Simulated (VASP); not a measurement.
# SH2 in VASP: single point with PBEsol

Aim: the single point of SH2 with PBEsol.

All numbers are computed with VASP 6.6.1; they aren't measurements. Logs are shortened: lines on timing, memory, paths and dates and some standing lists are left out, and cuts for length are marked.

### Step 1. The cell of the first run

The cell holds a molecule in a box, 3 atoms: a = 15.000 Å, b = 15.500 Å, c = 16.000 Å, α = 90.00°, β = 90.00°, γ = 90.00°.

### Step 2. Single point, PBEsol

INCAR

```
SYSTEM = H2S
PREC     = Accurate       ! precision mode
ENCUT    = 400            ! plane-wave cutoff, eV
EDIFF    = 1E-6           ! SCF threshold, eV
ISMEAR   = 0              ! smearing method
SIGMA    = 0.005          ! smearing width, eV
LREAL    = .FALSE.        ! projectors in reciprocal space
LASPH    = .TRUE.         ! aspherical terms in the spheres
NELM     = 120            ! most SCF steps
ALGO     = Normal         ! electronic algorithm
ISIF     = 2              ! what is computed and relaxed
LWAVE    = .FALSE.        ! write WAVECAR
LCHARG   = .FALSE.        ! write CHGCAR
GGA      = PS             ! functional
NBANDS   = 11             ! bands
ISYM     = 0            
GGA_COMPAT= .FALSE.      
NELMDL   = -8
```

KPOINTS

```
Automatic mesh
0
G
  1 1 1
  0 0 0
```

POSCAR

```
H2S
1.0
   15.0000000000      0.0000000000      0.0000000000
    0.0000000000     15.5000000000      0.0000000000
    0.0000000000      0.0000000000     16.0000000000
S H
1 2
Direct
    0.5003468139      0.4642216083      0.4812452911
    0.5643424588      0.5193201528      0.5078549840
    0.4353107273      0.5164582389      0.5108997250
```

Potentials or basis: VASP PAW PBE potentials, release 64 (S, H).

The run is started by

```bash
cat potpaw_PBE.64/S/POTCAR potpaw_PBE.64/H/POTCAR > POTCAR
mpirun -np 1 vasp_gam > vasp.out
```

OUTCAR:

```text
SYSTEM = H2S
   PREC = Accurate
   ENCUT = 400
   EDIFF = 1E-6
   ISMEAR = 0
   LREAL = .FALSE.
   LASPH = .TRUE.
   NELM = 120
   ISIF = 2
   GGA = PS
   ISYM = 0
   NELMDL = -8

 ion  position               nearest neighbor table
   1  0.500  0.464  0.481-   2 1.35   3 1.35
   2  0.564  0.519  0.508-   1 1.35
   3  0.435  0.516  0.511-   1 1.35

IMPORTANT INFORMATION: All symmetrisations will be switched off!
NOSYMM: (Re-)initialisation of all symmetry stuff for point group C_1.

----------------------------------------------------------------------------------------

                                     Primitive cell

  volume of cell :    3720.0000

  direct lattice vectors                    reciprocal lattice vectors
    15.000000000  0.000000000  0.000000000     0.066666667  0.000000000  0.000000000
     0.000000000 15.500000000  0.000000000     0.000000000  0.064516129  0.000000000
     0.000000000  0.000000000 16.000000000     0.000000000  0.000000000  0.062500000

  length of vectors
    15.000000000 15.500000000 16.000000000     0.066666667  0.064516129  0.062500000

  position of ions in fractional coordinates (direct lattice)
     0.500346814  0.464221608  0.481245291
     0.564342459  0.519320153  0.507854984
     0.435310727  0.516458239  0.510899725

  ion indices of the primitive-cell ions
   primitive index   ion index
                 1           1
                 2           2
                 3           3

----------------------------------------------------------------------------------------

 KPOINTS: Automatic mesh

Automatic generation of k-mesh.
 Grid dimensions read from file:
 generate k-points for:    1    1    1

 Generating k-lattice:

  Cartesian coordinates                     Fractional coordinates (reciprocal lattice)
     0.066666667  0.000000000  0.000000000     1.000000000  0.000000000  0.000000000
     0.000000000  0.064516129  0.000000000     0.000000000  1.000000000  0.000000000
     0.000000000  0.000000000  0.062500000     0.000000000  0.000000000  1.000000000

  Length of vectors
     0.066666667  0.064516129  0.062500000

  Shift w.r.t. Gamma in fractional coordinates (k-lattice)
     0.000000000  0.000000000  0.000000000

 Subroutine IBZKPT returns following result:
 ===========================================

 Found      1 irreducible k-points:

 Following reciprocal coordinates:
            Coordinates               Weight
  0.000000  0.000000  0.000000      1.000000
   k-points           NKPTS =      1   k-points in BZ     NKDIM =      1   number of bands    NBANDS=     11
   number of dos      NEDOS =    301   number of ions     NIONS =      3
   total plane-waves  NPLWV = ******
   dimension x,y,z NGX =    98 NGY =  108 NGZ =  108
   dimension x,y,z NGXF=   196 NGYF=  216 NGZF=  216
   ions per type =               1   2
   NGX,Y,Z   is equivalent  to a cutoff of  10.86, 11.58, 11.22 a.u.
   NGXF,Y,Z  is equivalent  to a cutoff of  21.72, 23.17, 22.44 a.u.
 SYSTEM =  H2S
   PREC   = accura    normal or accurate (medium, high low for compatibility)
   ISTART =      0    job   : 0-new  1-cont  2-samecut
   ICHARG =      2    charge: 1-file 2-atom 10-const
   ISPIN  =      1    spin polarized calculation?
   LNONCOLLINEAR =      F non collinear calculations
   LSORBIT =      F    spin-orbit coupling
   LASPH  =      T    aspherical Exc in radial PAW
   ENCUT  =  400.0 eV  29.40 Ry    5.42 a.u.  24.46 25.28 26.09*2*pi/ulx,y,z
   NELM   =    120;   NELMIN=  2; NELMDL= -8     # of ELM steps
   EDIFF  = 0.1E-05   stopping-criterion for ELM
   LREAL  =      F    real-space projection
   EDIFFG = 0.1E-04   stopping-criterion for IOM
   NSW    =      0    number of steps for IOM
   IBRION =     -1    ionic relax: 0-MD 1-quasi-New 2-CG
   NFREE  =      0    steps in history (QN), initial steepest desc. (CG)
   ISIF   =      2    stress and relaxation
   ISYM   =      0    0-nonsym 1-usesym 2-fastsym
   POTIM  = 0.5000    time-step for ionic-motion
   TEBEG  =    0.0;   TEEND  =   0.0 temperature during run
   PSTRESS=    0.0 pullay stress
   NELECT =       8.0000    total number of electrons
   NUPDOWN=      -1.0000    fix difference up-down
   EMIN   =  10.00;   EMAX   =-10.00  energy-range for DOS
   EFERMI =   0.00;   METHOD = LEGACY
   ISMEAR =     0;   SIGMA  =   0.01  broadening in eV -4-tet -1-fermi 0-gaus
   EFERMI_NEDOS =   21; number of points for ismear=-14 and -15
   IALGO  =     38    algorithm
   IMIX   =      4    mixing-type and parameters
     AMIX     =   0.40;   BMIX     =  1.00
     AMIX_MAG =   1.60;   BMIX_MAG =  1.00
  volume/ion in A,a.u.               =    1240.00      8367.93
  Fermi-wavevector in a.u.,A,eV,Ry     =   0.211312  0.399321  0.607537  0.044653
  Thomas-Fermi vector in A             =   0.980203
   LORBIT       =      0    0 simple, 1 ext, 2 COOP (PROOUT), +10 PAW based schemes
   GGA     = PS    functional components
   LHFCALC =     F    Hartree Fock is set to
   AEXX    =    0.0000 exact exchange contribution
   IVDW    =     0    specifies the selected vdW correction
   LEPSILON=     F    determine dielectric tensor
   LRPA    =     F    only Hartree local field effects (RPA)
 non-spin polarized calculation
 Gauss-broadening in eV      SIGMA  =   0.01
  energy-cutoff  :      400.00
  volume of cell :     3720.00
 maximum number of plane-waves:     33758
 NGX is ok and might be reduce to    98
   NGX = 49   NGY = 51   NGZ = 53

 number of electron       8.0000000 magnetization

 Free energy of the ion-electron system (eV)
  ---------------------------------------------------
  ext. energy  EPLUGINS =         0.00000000
  ---------------------------------------------------
  free energy    TOTEN  =       -11.17811238 eV

  energy without entropy =      -11.17811238  energy(sigma->0) =      -11.17811238

 E-fermi :  -6.1547     XC(G=0):  -0.2305

 val. band max:       -6.2011399022   @ k =   0.0000   0.0000   0.0000
 cond. band min:      -0.7698805320   @ k =   0.0000   0.0000   0.0000
 fundamental gap:      5.4312593703
 Fermi energy:        -6.1546511432

 k-point     1 :       0.0000    0.0000    0.0000
  band No.  band energies     occupation
      1     -18.3746      2.00000
      2     -10.7656      2.00000
      3      -8.9996      2.00000
      4      -6.2011      2.00000
      5      -0.7699      0.00000
      6      -0.5623      0.00000
      7       0.1455      0.00000
      8       0.4616      0.00000
      9       0.4648      0.00000
     10       0.4979      0.00000
     11       0.6029      0.00000

------------------------ aborting loop because EDIFF is reached ----------------------------------------

  FORCE on cell =-STRESS in cart. coord.  units (eV):
  Direction    XX          YY          ZZ          XY          YZ          ZX
  --------------------------------------------------------------------------------------
  -------------------------------------------------------------------------------------
  Total       -0.1536941     -0.1488827     -0.1251142      0.0008677     -0.0173036      0.0019155
  in kB       -0.0661949     -0.0641227     -0.0538858      0.0003737     -0.0074525      0.0008250
  external PRESSURE =      -0.0614011 kB  Pullay stress =       0.0000000 kB

 VOLUME and BASIS-vectors are now :
 -----------------------------------------------------------------------------
  energy-cutoff  :      400.00
  volume of cell :     3720.00
      direct lattice vectors                 reciprocal lattice vectors
    15.000000000  0.000000000  0.000000000     0.066666667  0.000000000  0.000000000
     0.000000000 15.500000000  0.000000000     0.000000000  0.064516129  0.000000000
     0.000000000  0.000000000 16.000000000     0.000000000  0.000000000  0.062500000

 POSITION                                       TOTAL-FORCE (eV/Angst)
 -----------------------------------------------------------------------------------
      7.50520      7.19543      7.69992        -0.002134      0.043199      0.023263
      8.46514      8.04946      8.12568        -0.023303     -0.021514     -0.010620
      6.52966      8.00510      8.17440         0.025437     -0.021685     -0.012642
 -----------------------------------------------------------------------------------
    total drift:                               -0.000066     -0.000287     -0.000023

  FREE ENERGIE OF THE ION-ELECTRON SYSTEM (eV)
  ---------------------------------------------------
  free  energy   TOTEN  =       -11.1781123763 eV

  energy  without entropy=      -11.1781123763  energy(sigma->0) =      -11.17811238
```

Run time: 7.6 min. Hardware: 1 thread of Intel Xeon 8259CL, shared host; peak memory 1.6 GiB.

Results:

- Free energy: -11.1781 eV
- Largest force: 0.049 eV/Å
- Gap between the frontier levels: 5.43 eV

Forces on the atoms (eV/Å):
```
S   -0.002  0.043  0.023
H   -0.023 -0.022 -0.011
H    0.025 -0.022 -0.013
```

Levels at points of the mesh, in eV from the valence-band top:
```tsv
k point	band 1	band 2	band 3	band 4	band 5	band 6	band 7	band 8
(0.00, 0.00, 0.00)	-12.17	-4.56	-2.80	0.00	5.43	5.64	6.35	6.66
```

Caveat: the PAW data sets were made with another functional, which shifts forces and pressure a little.
